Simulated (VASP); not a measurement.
**Ti: vibrations by perturbation theory with PBEsol**

The system is Ti.

```
Ti
1.0
     2.84859    0.00000    0.00000
    -1.42429    2.46695    0.00000
     0.00000    0.00000    4.52413
Ti
2
Direct
  0.33333 0.66667 0.25000
  0.66667 0.33333 0.75000
```

```json
{
  "Program": "VASP 6.6.1",
  "Task": "vibrations by perturbation theory",
  "Functional": "PBEsol",
  "Potentials or basis": "VASP PAW PBE potentials, release 64 (Ti_sv)",
  "Cutoff": "520 eV",
  "k mesh": "18 × 18 × 10",
  "Occupations": "fermi-dirac, width 0.15 eV",
  "Spin": "no spin polarisation",
  "Dipole correction": "no",
  "Further INCAR settings": "ALGO = Normal; EDIFF = 1e-08; IBRION = 8; NSW = 1"
}
```

| Quantity | Value |
| --- | --- |
| Highest phonon frequency at Γ | 239 cm⁻¹ |

Phonon frequencies in cm⁻¹ (negative: imaginary):
```
              q point        frequencies
(0.000, 0.000, 0.000)  0 0 0 106 106 239
```

It took 15 min on 1 thread of Intel(R) Xeon(R) Platinum 8559C (Emerald Rapids) (shared host), peak memory 0.96 GiB.

Caveat: the cell stands under pressure or tension, which shifts response properties.
